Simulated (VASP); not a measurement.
# InSe in VASP: single point with PBEsol+D4

Aim: the single point of InSe with PBEsol+D4.

Program: VASP 6.6.1. These are calculated values, not measurements. Logs are shortened: lines on timing, memory, paths and dates and some standing lists are left out, and cuts for length are marked.

## (1) The cell of the first run

The cell holds a sheet with vacuum, 4 atoms: a = 3.966 Å, b = 3.966 Å, c = 34.520 Å, α = 90.00°, β = 90.00°, γ = 120.00°.

## (2) Single point, PBEsol+D4

The input, INCAR:

```
PREC     = Accurate       # precision mode
ENCUT    = 400            # plane-wave cutoff, eV
EDIFF    = 1E-6           # SCF threshold, eV
ISMEAR   = 0              # smearing method
SIGMA    = 0.03           # smearing width, eV
LREAL    = False          # projectors in reciprocal space
LASPH    = True           # aspherical terms in the spheres
NELM     = 120            # most SCF steps
ALGO     = Normal         # electronic algorithm
ISIF     = 2              # what is computed and relaxed
LWAVE    = False          # write WAVECAR
LCHARG   = False          # write CHGCAR
LDIPOL   = True         
IDIPOL   = 3            
DIPOL    = 0.5 0.5 0.280
GGA      = PS             # functional
IVDW     = 13             # dispersion correction
NBANDS   = 27             # bands
GGA_COMPAT= False        
NELMDL   = -8
```

The input, KPOINTS:

```
regular mesh
0
Gamma
  12 12 1
```

The input, POSCAR:

```
InSe
1.0
    3.9664110406      0.0000000000      0.0000000000
   -1.9832055203      3.4350127230      0.0000000000
    0.0000000000      0.0000000000     34.5200000026
Se In
2 2
Direct
    0.6666666667      0.3333333333      0.2029569438
    0.6666666667      0.3333333333      0.3578773551
    0.3333333333      0.6666666667      0.2404390380
    0.3333333333      0.6666666667      0.3203952610
```

Potentials or basis: VASP PAW PBE potentials, release 64 (Se, In_d).

Started as:

```
$ cat potpaw_PBE.64/Se/POTCAR potpaw_PBE.64/In_d/POTCAR > POTCAR
$ mpirun -np 1 vasp_std > vasp.out
```

OUTCAR:

```text
PREC = Accurate
   ENCUT = 400
   EDIFF = 1E-6
   ISMEAR = 0
   LREAL = False
   LASPH = True
   NELM = 120
   ISIF = 2
   GGA = PS
   IVDW = 13
   NELMDL = -8

 ion  position               nearest neighbor table
   1  0.667  0.333  0.203-   3 2.63   3 2.63   3 2.63
   2  0.667  0.333  0.358-   4 2.63   4 2.63   4 2.63
   3  0.333  0.667  0.240-   1 2.63   1 2.63   1 2.63   4 2.76
   4  0.333  0.667  0.320-   2 2.63   2 2.63   2 2.63   3 2.76

  LATTYP: Found a hexagonal cell.
 ALAT       =     3.9664110406
 C/A-ratio  =     8.7030818665

  Lattice vectors:

 A1 = (   3.9664110406,   0.0000000000,   0.0000000000)
 A2 = (  -1.9832055203,   3.4350127230,   0.0000000000)
 A3 = (   0.0000000000,   0.0000000000,  34.5200000026)

Analysis of symmetry for initial positions (statically):
=====================================================================
 Subroutine PRICEL returns:
 Original cell was already a primitive cell.

 Routine SETGRP: Setting up the symmetry group for a
 hexagonal supercell.

 Subroutine GETGRP returns: Found 12 space group operations
 (whereof  6 operations were pure point group operations)
 out of a pool of 24 trial point group operations.

The static configuration has the point symmetry C_3v.
 The point group associated with its full space group is D_3h.

Analysis of symmetry for dynamics (positions and initial velocities):
=====================================================================
 Subroutine PRICEL returns:
 Original cell was already a primitive cell.

 Routine SETGRP: Setting up the symmetry group for a
 hexagonal supercell.

 Subroutine GETGRP returns: Found 12 space group operations
 (whereof  6 operations were pure point group operations)
 out of a pool of 24 trial point group operations.

The dynamic configuration has the point symmetry C_3v.
 The point group associated with its full space group is D_3h.

 Subroutine INISYM returns: Found 12 space group operations
 (whereof  6 operations are pure point group operations),
 and found     1 'primitive' translations

----------------------------------------------------------------------------------------

                                     Primitive cell

  volume of cell :     470.3237

  direct lattice vectors                    reciprocal lattice vectors
     3.966411041  0.000000000  0.000000000     0.252117088  0.145559868  0.000000000
    -1.983205520  3.435012723  0.000000000     0.000000000  0.291119737  0.000000000
     0.000000000  0.000000000 34.520000003     0.000000000  0.000000000  0.028968714

  length of vectors
     3.966411041  3.966411041 34.520000003     0.291119737  0.291119737  0.028968714

  position of ions in fractional coordinates (direct lattice)
     0.666666667  0.333333333  0.202956944
     0.666666667  0.333333333  0.357877355
     0.333333333  0.666666667  0.240439038
     0.333333333  0.666666667  0.320395261

  ion indices of the primitive-cell ions
   primitive index   ion index
                 1           1
                 2           2
                 3           3
                 4           4

----------------------------------------------------------------------------------------

 KPOINTS: regular mesh

Automatic generation of k-mesh.
 Grid dimensions read from file:
 generate k-points for:   12   12    1

 Generating k-lattice:

  Cartesian coordinates                     Fractional coordinates (reciprocal lattice)
     0.021009757  0.012129989  0.000000000     0.083333333  0.000000000  0.000000000
     0.000000000  0.024259978  0.000000000     0.000000000  0.083333333  0.000000000
     0.000000000  0.000000000  0.028968714     0.000000000  0.000000000  1.000000000

  Length of vectors
     0.024259978  0.024259978  0.028968714

  Shift w.r.t. Gamma in fractional coordinates (k-lattice)
     0.000000000  0.000000000  0.000000000

 Subroutine IBZKPT returns following result:
 ===========================================

 Found     19 irreducible k-points:

 Following reciprocal coordinates:
            Coordinates               Weight
  0.000000  0.000000  0.000000      1.000000
  0.083333  0.000000  0.000000      6.000000
  0.166667 -0.000000  0.000000      6.000000
  0.250000  0.000000  0.000000      6.000000
  0.333333  0.000000  0.000000      6.000000
  0.416667 -0.000000  0.000000      6.000000
[... 11 lines left out ...]
  0.333333  0.250000  0.000000     12.000000
  0.333333  0.333333  0.000000      2.000000
   k-points           NKPTS =     19   k-points in BZ     NKDIM =     19   number of bands    NBANDS=     27
   number of dos      NEDOS =    301   number of ions     NIONS =      4
   total plane-waves  NPLWV = 188160
   dimension x,y,z NGX =    28 NGY =   28 NGZ =  240
   dimension x,y,z NGXF=    56 NGYF=   56 NGZF=  480
   ions per type =               2   2
   NGX,Y,Z   is equivalent  to a cutoff of  11.74, 11.74, 11.56 a.u.
   NGXF,Y,Z  is equivalent  to a cutoff of  23.47, 23.47, 23.12 a.u.
 SYSTEM =  unknown system
   PREC   = accura    normal or accurate (medium, high low for compatibility)
   ISTART =      0    job   : 0-new  1-cont  2-samecut
   ICHARG =      2    charge: 1-file 2-atom 10-const
   ISPIN  =      1    spin polarized calculation?
   LNONCOLLINEAR =      F non collinear calculations
   LSORBIT =      F    spin-orbit coupling
   LASPH  =      T    aspherical Exc in radial PAW
   ENCUT  =  400.0 eV  29.40 Ry    5.42 a.u.   6.47  6.47 56.29*2*pi/ulx,y,z
   NELM   =    120;   NELMIN=  2; NELMDL= -8     # of ELM steps
   EDIFF  = 0.1E-05   stopping-criterion for ELM
   LREAL  =      F    real-space projection
   EDIFFG = 0.1E-04   stopping-criterion for IOM
   NSW    =      0    number of steps for IOM
   IBRION =     -1    ionic relax: 0-MD 1-quasi-New 2-CG
   NFREE  =      0    steps in history (QN), initial steepest desc. (CG)
   ISIF   =      2    stress and relaxation
   ISYM   =      2    0-nonsym 1-usesym 2-fastsym
   POTIM  = 0.5000    time-step for ionic-motion
   TEBEG  =    0.0;   TEEND  =   0.0 temperature during run
   PSTRESS=    0.0 pullay stress
   NELECT =      38.0000    total number of electrons
   NUPDOWN=      -1.0000    fix difference up-down
   EMIN   =  10.00;   EMAX   =-10.00  energy-range for DOS
   EFERMI =   0.00;   METHOD = LEGACY
   ISMEAR =     0;   SIGMA  =   0.03  broadening in eV -4-tet -1-fermi 0-gaus
   EFERMI_NEDOS =   21; number of points for ismear=-14 and -15
   IALGO  =     38    algorithm
   IMIX   =      4    mixing-type and parameters
     AMIX     =   0.40;   BMIX     =  1.00
     AMIX_MAG =   1.60;   BMIX_MAG =  1.00
  volume/ion in A,a.u.               =     117.58       793.48
  Fermi-wavevector in a.u.,A,eV,Ry     =   0.707735  1.337424  6.814998  0.500888
  Thomas-Fermi vector in A             =   1.793862
   LORBIT       =      0    0 simple, 1 ext, 2 COOP (PROOUT), +10 PAW based schemes
   GGA     = PS    functional components
   LHFCALC =     F    Hartree Fock is set to
   AEXX    =    0.0000 exact exchange contribution
   IVDW    =    13    specifies the selected vdW correction
   LEPSILON=     F    determine dielectric tensor
   LRPA    =     F    only Hartree local field effects (RPA)
 non-spin polarized calculation
 Gauss-broadening in eV      SIGMA  =   0.03
  energy-cutoff  :      400.00
  volume of cell :      470.32
 maximum number of plane-waves:      8657
 NGX is ok and might be reduce to    28

 dipolmoment           0.000000      0.000000     -0.000005 electrons x Angstroem

 number of electron      38.0000006 magnetization

 dipolmoment           0.000000      0.000000      0.000005 electrons x Angstroem

 Free energy of the ion-electron system (eV)
  ---------------------------------------------------
  ext. energy  EPLUGINS =         0.00000000
  ---------------------------------------------------
  free energy    TOTEN  =       -15.55359014 eV

  energy without entropy =      -15.55359014  energy(sigma->0) =      -15.55359014

 E-fermi :  -3.5678     XC(G=0):  -2.5266

 val. band max:       -3.7546945884   @ k =   0.1667  -0.0000   0.0000
 cond. band min:      -1.9921252741   @ k =   0.0000   0.0000   0.0000
 fundamental gap:      1.7625693143
 Fermi energy:        -3.5677726770

 k-point     1 :       0.0000    0.0000    0.0000
  band No.  band energies     occupation
      1     -17.7020      2.00000
      2     -17.4969      2.00000
      3     -17.4969      2.00000
      4     -17.4036      2.00000
      5     -17.4036      2.00000
      6     -17.3943      2.00000
[... 19 lines left out ...]
     26       2.3359      0.00000
     27       2.4865      0.00000

 k-point     2 :       0.0833    0.0000    0.0000
  band No.  band energies     occupation
      1     -17.7019      2.00000
      2     -17.5280      2.00000
      3     -17.4956      2.00000
      4     -17.4414      2.00000
      5     -17.3980      2.00000
      6     -17.3966      2.00000
[... 19 lines left out ...]
     26       2.4047      0.00000
     27       2.4246      0.00000

 k-point     3 :       0.1667   -0.0000    0.0000
  band No.  band energies     occupation
      1     -17.7075      2.00000
      2     -17.5924      2.00000
      3     -17.5239      2.00000
      4     -17.4934      2.00000
      5     -17.4027      2.00000
      6     -17.3827      2.00000
[... 19 lines left out ...]
     26       2.3537      0.00000
     27       2.6774      0.00000

 k-point     4 :       0.2500    0.0000    0.0000
  band No.  band energies     occupation
      1     -17.7409      2.00000
      2     -17.6334      2.00000
      3     -17.6097      2.00000
      4     -17.4926      2.00000
      5     -17.4110      2.00000
      6     -17.3619      2.00000
[... 19 lines left out ...]
     26       2.6189      0.00000
     27       3.1014      0.00000
[... 366 lines left out ...]
      4     -17.5125      2.00000
      5     -17.4049      2.00000
      6     -17.3434      2.00000
[... 19 lines left out ...]
     26       3.8337      0.00000
     27       3.9868      0.00000

 k-point    18 :       0.3333    0.2500    0.0000
  band No.  band energies     occupation
      1     -17.8448      2.00000
      2     -17.7417      2.00000
      3     -17.6353      2.00000
      4     -17.5181      2.00000
      5     -17.4005      2.00000
      6     -17.3443      2.00000
[... 19 lines left out ...]
     26       4.1533      0.00000
     27       4.1857      0.00000

 k-point    19 :       0.3333    0.3333    0.0000
  band No.  band energies     occupation
      1     -17.8476      2.00000
      2     -17.7461      2.00000
      3     -17.6346      2.00000
      4     -17.5221      2.00000
      5     -17.3939      2.00000
      6     -17.3504      2.00000
[... 19 lines left out ...]
     26       4.0506      0.00000
     27       4.3856      0.00000

------------------------ aborting loop because EDIFF is reached ----------------------------------------

 vacuum level on the upper side and lower side of the slab       (xc-potential included)        -0.006        -0.006

  DFT-D4 for vdW energy calculation

  Edisp (eV):   -0.54367

  FORCE on cell =-STRESS in cart. coord.  units (eV):
  Direction    XX          YY          ZZ          XY          YZ          ZX
  --------------------------------------------------------------------------------------
  -------------------------------------------------------------------------------------
  Total       0.02466     0.02466     0.00875     0.00000     0.00000     0.00000
  in kB       0.08401     0.08401     0.02981     0.00000     0.00000     0.00000
  external pressure =        0.07 kB  Pullay stress =        0.00 kB

 VOLUME and BASIS-vectors are now :
 -----------------------------------------------------------------------------
  energy-cutoff  :      400.00
  volume of cell :      470.32
      direct lattice vectors                 reciprocal lattice vectors
     3.966411041  0.000000000  0.000000000     0.252117088  0.145559868  0.000000000
    -1.983205520  3.435012723  0.000000000     0.000000000  0.291119737  0.000000000
     0.000000000  0.000000000 34.520000003     0.000000000  0.000000000  0.028968714

 POSITION                                       TOTAL-FORCE (eV/Angst)
 -----------------------------------------------------------------------------------
      1.98321      1.14500      7.00607         0.000000      0.000000     -0.019594
      1.98321      1.14500     12.35393         0.000000     -0.000000      0.019594
     -0.00000      2.29001      8.29996         0.000000     -0.000000      0.019238
     -0.00000      2.29001     11.06004         0.000000     -0.000000     -0.019238
 -----------------------------------------------------------------------------------
    total drift:                                0.000001     -0.000000     -0.000009

  FREE ENERGIE OF THE ION-ELECTRON SYSTEM (eV)
  ---------------------------------------------------
  free  energy   TOTEN  =       -16.0972604552 eV

  energy  without entropy=      -16.0972604552  energy(sigma->0) =      -16.09726046

 vacuum level on the upper side and lower side of the slab         2.275         2.275
```

It took 5.7 min on 1 thread of Intel Xeon (Emerald Rapids), shared host; peak memory 0.52 GiB.

What came out:

```
Free energy                : -16.0973 eV
Largest force              : 0.020 eV/Å
Band gap on the k mesh     : 1.76 eV (least direct gap 1.84 eV)
Dispersion energy per atom : -0.136 eV
```

Forces on the atoms (eV/Å):
```
Se   0.000  0.000 -0.020
Se   0.000  0.000  0.020
In   0.000  0.000  0.019
In   0.000  0.000 -0.019
```

Levels at points of the mesh, in eV from the valence-band top:
```csv
k point,band 17,band 18,band 19,band 20,band 21,band 22
"(0.00, 0.00, 0.00)",-0.29,-0.29,-0.08,1.76,2.93,5.21
"(0.50, 0.00, 0.00)",-1.49,-1.30,-0.96,2.32,2.43,4.19
```

Caveat: the PAW data sets were made with another functional, which shifts forces and pressure a little; spin-orbit coupling is left out, which moves the levels of the heavy elements.
